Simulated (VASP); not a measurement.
# NaCl (Fm-3m) in VASP: a series of runs

NaCl is run at these levels: r2SCAN+rVV10; tasks: single point, relaxation of cell and atoms.

All numbers are computed with VASP 6.6.1; they aren't measurements. Logs are shortened: lines on timing, memory, paths and dates and some standing lists are left out, and cuts for length are marked.

### 1 The cell of the first run

The structure is cubic, space group Fm-3m (No. 225). The conventional cell has a = 5.600 Å, b = 5.600 Å, c = 5.600 Å, α = 90.00°, β = 90.00°, γ = 90.00°. Within 3.7 Å of Na (site symmetry m-3m) lie 6 Cl at 2.80 Å. Within 3.7 Å of Cl (site symmetry m-3m) lie 6 Na at 2.80 Å.

### 2 Single point, r2SCAN+rVV10

The input, POSCAR:

```
NaCl
1.0
    0.0000000000      2.8000000000      2.8000000000
    2.8000000000      0.0000000000      2.8000000000
    2.8000000000      2.8000000000      0.0000000000
Na Cl
1 1
Direct
    0.0000000000      0.0000000000      0.0000000000
    0.5000000000      0.5000000000      0.5000000000
```

The input, INCAR.step1:

```
SYSTEM = NaCl
ALGO = Normal ; EDIFF = 1E-5
ENCUT = 550 ; GGA = PE
GGA_COMPAT = .False. ; ISMEAR = 0
LASPH = .True. ; LCHARG = .False.
LREAL = .False. ; LWAVE = .True.
NBANDS = 14 ; NELM = 120
PREC = Accurate ; SIGMA = 0.1
```

The input, INCAR.step2:

```
SYSTEM = NaCl
ALGO = Normal ; BPARAM = 11.95
CPARAM = 0.0093 ; EDIFF = 1E-6
ENCUT = 550 ; GGA_COMPAT = .False.
ISIF = 2 ; ISMEAR = 0
ISTART = 1 ; IVDW_NL = 2
LASPH = .True. ; LCHARG = .False.
LMIXTAU = .True. ; LREAL = .False.
LUSE_VDW = .True. ; LWAVE = .False.
METAGGA = R2SCAN ; NBANDS = 14
NELM = 120 ; PREC = Accurate
SIGMA = 0.1
```

The input, KPOINTS:

```
k-points
0
Gamma
  6 6 6
  0 0 0
```

Potentials or basis: VASP PAW PBE potentials, release 64 (Na_pv, Cl).

Run with:

```sh
$ cat potpaw_PBE.64/Na_pv/POTCAR potpaw_PBE.64/Cl/POTCAR > POTCAR
$ cp INCAR.step1 INCAR
$ mpirun -np 1 vasp_std > vasp.out
$ cp INCAR.step2 INCAR
$ mpirun -np 1 vasp_std > vasp.out
```

OUTCAR:

```text
SYSTEM = NaCl
   BPARAM = 11.95
   EDIFF = 1E-6
   ENCUT = 550
   ISIF = 2
   ISMEAR = 0
   ISTART = 1
   IVDW_NL = 2
   LASPH = .True.
   LREAL = .False.
   METAGGA = R2SCAN
   NELM = 120
   PREC = Accurate

 ion  position               nearest neighbor table
   1  0.000  0.000  0.000-
   2  0.500  0.500  0.500-

  LATTYP: Found a face centered cubic cell.
 ALAT       =     5.6000000000

  Lattice vectors:

 A1 = (   0.0000000000,   2.8000000000,   2.8000000000)
 A2 = (   2.8000000000,   0.0000000000,   2.8000000000)
 A3 = (   2.8000000000,   2.8000000000,   0.0000000000)

Analysis of symmetry for initial positions (statically):
=====================================================================
 Subroutine PRICEL returns:
 Original cell was already a primitive cell.

 Routine SETGRP: Setting up the symmetry group for a
 face centered cubic supercell.

 Subroutine GETGRP returns: Found 48 space group operations
 (whereof 48 operations were pure point group operations)
 out of a pool of 48 trial point group operations.

The static configuration has the point symmetry O_h .

Analysis of symmetry for dynamics (positions and initial velocities):
=====================================================================
 Subroutine PRICEL returns:
 Original cell was already a primitive cell.

 Routine SETGRP: Setting up the symmetry group for a
 face centered cubic supercell.

 Subroutine GETGRP returns: Found 48 space group operations
 (whereof 48 operations were pure point group operations)
 out of a pool of 48 trial point group operations.

The dynamic configuration has the point symmetry O_h .

 Subroutine INISYM returns: Found 48 space group operations
 (whereof 48 operations are pure point group operations),
 and found     1 'primitive' translations

----------------------------------------------------------------------------------------

                                     Primitive cell

  volume of cell :      43.9040

  direct lattice vectors                    reciprocal lattice vectors
     0.000000000  2.800000000  2.800000000    -0.178571429  0.178571429  0.178571429
     2.800000000  0.000000000  2.800000000     0.178571429 -0.178571429  0.178571429
     2.800000000  2.800000000  0.000000000     0.178571429  0.178571429 -0.178571429

  length of vectors
     3.959797975  3.959797975  3.959797975     0.309294787  0.309294787  0.309294787

  position of ions in fractional coordinates (direct lattice)
     0.000000000  0.000000000  0.000000000
     0.500000000  0.500000000  0.500000000

  ion indices of the primitive-cell ions
   primitive index   ion index
                 1           1
                 2           2

----------------------------------------------------------------------------------------

 KPOINTS: k-points

Automatic generation of k-mesh.
 Grid dimensions read from file:
 generate k-points for:    6    6    6

 Generating k-lattice:

  Cartesian coordinates                     Fractional coordinates (reciprocal lattice)
    -0.029761905  0.029761905  0.029761905     0.166666667  0.000000000  0.000000000
     0.029761905 -0.029761905  0.029761905     0.000000000  0.166666667  0.000000000
     0.029761905  0.029761905 -0.029761905     0.000000000  0.000000000  0.166666667

  Length of vectors
     0.051549131  0.051549131  0.051549131

  Shift w.r.t. Gamma in fractional coordinates (k-lattice)
     0.000000000  0.000000000  0.000000000

 Subroutine IBZKPT returns following result:
 ===========================================

 Found     16 irreducible k-points:

 Following reciprocal coordinates:
            Coordinates               Weight
  0.000000  0.000000  0.000000      1.000000
  0.166667  0.000000  0.000000      8.000000
  0.333333  0.000000  0.000000      8.000000
  0.500000  0.000000  0.000000      4.000000
  0.166667  0.166667  0.000000      6.000000
  0.333333  0.166667  0.000000     24.000000
[... 8 lines left out ...]
 -0.333333  0.333333  0.166667     24.000000
 -0.333333  0.500000  0.166667     12.000000
   k-points           NKPTS =     16   k-points in BZ     NKDIM =     16   number of bands    NBANDS=     14
   number of dos      NEDOS =    301   number of ions     NIONS =      2
   total plane-waves  NPLWV =  27000
   dimension x,y,z NGX =    30 NGY =   30 NGZ =   30
   dimension x,y,z NGXF=    60 NGYF=   60 NGZF=   60
   ions per type =               1   1
   NGX,Y,Z   is equivalent  to a cutoff of  12.60, 12.60, 12.60 a.u.
   NGXF,Y,Z  is equivalent  to a cutoff of  25.19, 25.19, 25.19 a.u.
 SYSTEM =  NaCl
   PREC   = accura    normal or accurate (medium, high low for compatibility)
   ISTART =      1    job   : 0-new  1-cont  2-samecut
   ICHARG =      0    charge: 1-file 2-atom 10-const
   ISPIN  =      1    spin polarized calculation?
   LNONCOLLINEAR =      F non collinear calculations
   LSORBIT =      F    spin-orbit coupling
   LASPH  =      T    aspherical Exc in radial PAW
   ENCUT  =  550.0 eV  40.42 Ry    6.36 a.u.   7.57  7.57  7.57*2*pi/ulx,y,z
   NELM   =    120;   NELMIN=  2; NELMDL=  0     # of ELM steps
   EDIFF  = 0.1E-05   stopping-criterion for ELM
   LREAL  =      F    real-space projection
   EDIFFG = 0.1E-04   stopping-criterion for IOM
   NSW    =      0    number of steps for IOM
   IBRION =     -1    ionic relax: 0-MD 1-quasi-New 2-CG
   NFREE  =      0    steps in history (QN), initial steepest desc. (CG)
   ISIF   =      2    stress and relaxation
   ISYM   =      2    0-nonsym 1-usesym 2-fastsym
   POTIM  = 0.5000    time-step for ionic-motion
   TEBEG  =    0.0;   TEEND  =   0.0 temperature during run
   PSTRESS=    0.0 pullay stress
   NELECT =      14.0000    total number of electrons
   NUPDOWN=      -1.0000    fix difference up-down
   EMIN   =  10.00;   EMAX   =-10.00  energy-range for DOS
   EFERMI =   0.00;   METHOD = LEGACY
   ISMEAR =     0;   SIGMA  =   0.10  broadening in eV -4-tet -1-fermi 0-gaus
   EFERMI_NEDOS =   21; number of points for ismear=-14 and -15
   IALGO  =     38    algorithm
   IMIX   =      4    mixing-type and parameters
     AMIX     =   0.40;   BMIX     =  1.00
     AMIX_MAG =   1.60;   BMIX_MAG =  1.00
  volume/ion in A,a.u.               =      21.95       148.14
  Fermi-wavevector in a.u.,A,eV,Ry     =   1.118449  2.113562 17.019908  1.250928
  Thomas-Fermi vector in A             =   2.255080
   LORBIT       =      0    0 simple, 1 ext, 2 COOP (PROOUT), +10 PAW based schemes
   METAGGA = R2SCAN    functional components
   LHFCALC =     F    Hartree Fock is set to
   AEXX    =    0.0000 exact exchange contribution
   IVDW_NL    =     2    kernel type
   BPARAM     =11.9500
   IVDW    =     0    specifies the selected vdW correction
   LEPSILON=     F    determine dielectric tensor
   LRPA    =     F    only Hartree local field effects (RPA)
 non-spin polarized calculation
 Gauss-broadening in eV      SIGMA  =   0.10
  energy-cutoff  :      550.00
  volume of cell :       43.90
 maximum number of plane-waves:      1303
   NGX = 15   NGY = 15   NGZ = 15

 number of electron      14.0000004 magnetization

 Free energy of the ion-electron system (eV)
  ---------------------------------------------------
  ext. energy  EPLUGINS =         0.00000000
  ---------------------------------------------------
  free energy    TOTEN  =       -13.31968910 eV

  energy without entropy =      -13.31968910  energy(sigma->0) =      -13.31968910

 E-fermi :  -0.4933     XC(G=0):  -8.8061

 val. band max:       -1.0462362907   @ k =   0.0000   0.0000   0.0000
 cond. band min:       4.8817517460   @ k =   0.0000   0.0000   0.0000
 fundamental gap:      5.9279880367
 Fermi energy:        -0.4932559551

 k-point     1 :       0.0000    0.0000    0.0000
  band No.  band energies     occupation
      1     -22.4817      2.00000
      2     -22.4817      2.00000
      3     -22.4817      2.00000
      4     -14.3229      2.00000
      5      -1.0462      2.00000
      6      -1.0462      2.00000
      7      -1.0462      2.00000
      8       4.8818      0.00000
      9      10.6824      0.00000
     10      10.6824      0.00000
     11      10.6824      0.00000
     12      12.9844      0.00000
     13      12.9844      0.00000
     14      14.5242      0.00000

 k-point     2 :       0.1667    0.0000    0.0000
  band No.  band energies     occupation
      1     -22.4898      2.00000
      2     -22.4823      2.00000
      3     -22.4823      2.00000
      4     -14.2353      2.00000
      5      -1.6600      2.00000
      6      -1.1231      2.00000
      7      -1.1231      2.00000
      8       5.7020      0.00000
      9       9.8938      0.00000
     10      11.0103      0.00000
     11      11.0103      0.00000
     12      12.7175      0.00000
     13      12.7175      0.00000
     14      15.9329      0.00000

 k-point     3 :       0.3333    0.0000    0.0000
  band No.  band energies     occupation
      1     -22.5058      2.00000
      2     -22.4833      2.00000
      3     -22.4833      2.00000
      4     -14.0523      2.00000
      5      -2.6346      2.00000
      6      -1.2694      2.00000
      7      -1.2694      2.00000
      8       6.7322      0.00000
      9       9.8802      0.00000
     10      10.9352      0.00000
     11      10.9352      0.00000
     12      13.8344      0.00000
     13      13.8344      0.00000
     14      15.3502      0.00000

 k-point     4 :       0.5000    0.0000    0.0000
  band No.  band energies     occupation
      1     -22.5136      2.00000
      2     -22.4838      2.00000
      3     -22.4838      2.00000
      4     -13.9565      2.00000
      5      -3.0522      2.00000
      6      -1.3392      2.00000
      7      -1.3392      2.00000
      8       6.8567      0.00000
      9      10.6773      0.00000
     10      10.7277      0.00000
     11      10.7277      0.00000
     12      15.0025      0.00000
     13      16.0613      0.00000
     14      16.0613      0.00000

 k-point     5 :       0.1667    0.1667    0.0000
  band No.  band energies     occupation
      1     -22.4891      2.00000
      2     -22.4838      2.00000
      3     -22.4838      2.00000
      4     -14.2102      2.00000
      5      -1.6821      2.00000
      6      -1.2209      2.00000
      7      -1.2209      2.00000
      8       5.9863      0.00000
      9       9.3668      0.00000
     10      11.4082      0.00000
     11      11.4082      0.00000
[... 140 lines left out ...]
 k-point    14 :       0.5000    0.3333    0.1667
  band No.  band energies     occupation
      1     -22.5026      2.00000
      2     -22.4909      2.00000
      3     -22.4863      2.00000
      4     -13.9596      2.00000
      5      -2.5707      2.00000
      6      -1.8356      2.00000
      7      -1.5013      2.00000
      8       8.2236      0.00000
      9       8.7047      0.00000
     10       9.6225      0.00000
     11      12.2156      0.00000
     12      13.4255      0.00000
     13      16.0275      0.00000
     14      16.5168      0.00000

 k-point    15 :      -0.3333    0.3333    0.1667
  band No.  band energies     occupation
      1     -22.5031      2.00000
      2     -22.4933      2.00000
      3     -22.4881      2.00000
      4     -13.9048      2.00000
      5      -2.5871      2.00000
      6      -2.0892      2.00000
      7      -1.6137      2.00000
      8       8.5437      0.00000
      9       9.0667      0.00000
     10       9.6547      0.00000
     11      11.7605      0.00000
     12      14.0959      0.00000
     13      15.7045      0.00000
     14      16.5843      0.00000

 k-point    16 :      -0.3333    0.5000    0.1667
  band No.  band energies     occupation
      1     -22.4995      2.00000
      2     -22.4933      2.00000
      3     -22.4921      2.00000
      4     -13.8919      2.00000
      5      -2.5654      2.00000
      6      -2.0119      2.00000
      7      -1.7970      2.00000
      8       8.2933      0.00000
      9       8.3871      0.00000
     10      10.2528      0.00000
     11      12.0243      0.00000
     12      15.3641      0.00000
     13      16.1735      0.00000
     14      16.3499      0.00000

------------------------ aborting loop because EDIFF is reached ----------------------------------------

  FORCE on cell =-STRESS in cart. coord.  units (eV):
  Direction    XX          YY          ZZ          XY          YZ          ZX
  --------------------------------------------------------------------------------------
  -------------------------------------------------------------------------------------
  Total       -0.1830422     -0.1830422     -0.1830422      0.0000000      0.0000000     -0.0000000
  in kB       -6.6797116     -6.6797116     -6.6797116      0.0000000      0.0000000     -0.0000000
  external PRESSURE =      -6.6797116 kB  Pullay stress =       0.0000000 kB

 VOLUME and BASIS-vectors are now :
 -----------------------------------------------------------------------------
  energy-cutoff  :      550.00
  volume of cell :       43.90
      direct lattice vectors                 reciprocal lattice vectors
     0.000000000  2.800000000  2.800000000    -0.178571429  0.178571429  0.178571429
     2.800000000  0.000000000  2.800000000     0.178571429 -0.178571429  0.178571429
     2.800000000  2.800000000  0.000000000     0.178571429  0.178571429 -0.178571429

 POSITION                                       TOTAL-FORCE (eV/Angst)
 -----------------------------------------------------------------------------------
      0.00000      0.00000      0.00000         0.000000      0.000000      0.000000
      2.80000      2.80000      2.80000        -0.000000     -0.000000     -0.000000
 -----------------------------------------------------------------------------------
    total drift:                               -0.000000      0.000000      0.000000

  FREE ENERGIE OF THE ION-ELECTRON SYSTEM (eV)
  ---------------------------------------------------
  free  energy   TOTEN  =       -13.3196890998 eV

  energy  without entropy=      -13.3196890998  energy(sigma->0) =      -13.31968910
```

Wall time 2.1 min (1 thread of Intel Xeon 8481C, shared host); peak memory 0.28 GiB.

What came out:

| Property | Result |
| --- | --- |
| Free energy | -13.3197 eV |
| Pressure | -0.7 GPa |
| Band gap on the k mesh | 5.93 eV |

Caveat: the PAW data sets were made with another functional, which shifts forces and pressure a little.

### 3 Single point, r2SCAN+rVV10

This run uses another cell than the first one, of 21.57 Å³/atom.

The input, POSCAR:

```
NaCl
1.0
    0.0000000000      2.7835015695      2.7835015695
    2.7835015695      0.0000000000      2.7835015695
    2.7835015695      2.7835015695      0.0000000000
Na Cl
1 1
Direct
    0.0000000000      0.0000000000      0.0000000000
    0.5000000000      0.5000000000      0.5000000000
```

The input, INCAR.step1:

```
PREC     = Accurate       # precision mode
ENCUT    = 550            # plane-wave cutoff, eV
ISMEAR   = 0              # smearing method
SIGMA    = 0.02           # smearing width, eV
LREAL    = False          # projectors in reciprocal space
LASPH    = True           # aspherical terms in the spheres
NELM     = 120            # most SCF steps
NBANDS   = 14             # bands
GGA      = PE             # functional
ALGO     = Normal         # electronic algorithm
EDIFF    = 1E-5           # SCF threshold, eV
LWAVE    = True           # write WAVECAR
LCHARG   = False          # write CHGCAR
GGA_COMPAT= False
```

The input, INCAR.step2:

```
PREC     = Accurate       # precision mode
ENCUT    = 550            # plane-wave cutoff, eV
EDIFF    = 1E-6           # SCF threshold, eV
ISMEAR   = 0              # smearing method
SIGMA    = 0.02           # smearing width, eV
LREAL    = False          # projectors in reciprocal space
LASPH    = True           # aspherical terms in the spheres
NELM     = 120            # most SCF steps
ALGO     = Normal         # electronic algorithm
ISIF     = 2              # what is computed and relaxed
LWAVE    = False          # write WAVECAR
LCHARG   = False          # write CHGCAR
METAGGA  = R2SCAN         # meta-GGA
LMIXTAU  = True         
LUSE_VDW = True         
IVDW_NL  = 2            
BPARAM   = 11.95        
CPARAM   = 0.0093       
NBANDS   = 14             # bands
ISTART   = 1            
GGA_COMPAT= False
```

The input, KPOINTS:

```
regular mesh
0
Gamma
  8 8 8
```

Potentials or basis: VASP PAW PBE potentials, release 64 (Na_pv, Cl).

Run with:

```sh
$ cat potpaw_PBE.64/Na_pv/POTCAR potpaw_PBE.64/Cl/POTCAR > POTCAR
$ cp INCAR.step1 INCAR
$ mpirun -np 1 vasp_std > vasp.out
$ cp INCAR.step2 INCAR
$ mpirun -np 1 vasp_std > vasp.out
```

Run time: 2.3 min. Hardware: 1 thread of Intel Xeon (Emerald Rapids), shared host; peak memory 0.28 GiB.

The run converged. Its results:

| Property | Result |
| --- | --- |
| Free energy | -13.3217 eV |
| Pressure | -0.1 GPa |
| Band gap on the k mesh | 6.00 eV |

Levels at points of the mesh, in eV from the valence-band top:
```tsv
k point	band 4	band 5	band 6	band 7	band 8	band 9	band 10	band 11
(0.00, 0.00, 0.00)	-13.32	0.00	0.00	0.00	6.00	11.74	11.74	11.74
(0.50, 0.00, 0.00)	-12.93	-2.06	-0.30	-0.30	7.94	11.82	11.82	11.87
(0.50, 0.50, 0.00)	-12.88	-1.81	-0.65	-0.65	8.50	8.50	12.42	16.18
```

Caveat: the PAW data sets were made with another functional, which shifts forces and pressure a little.

(Part 1 of 2 ends here.)
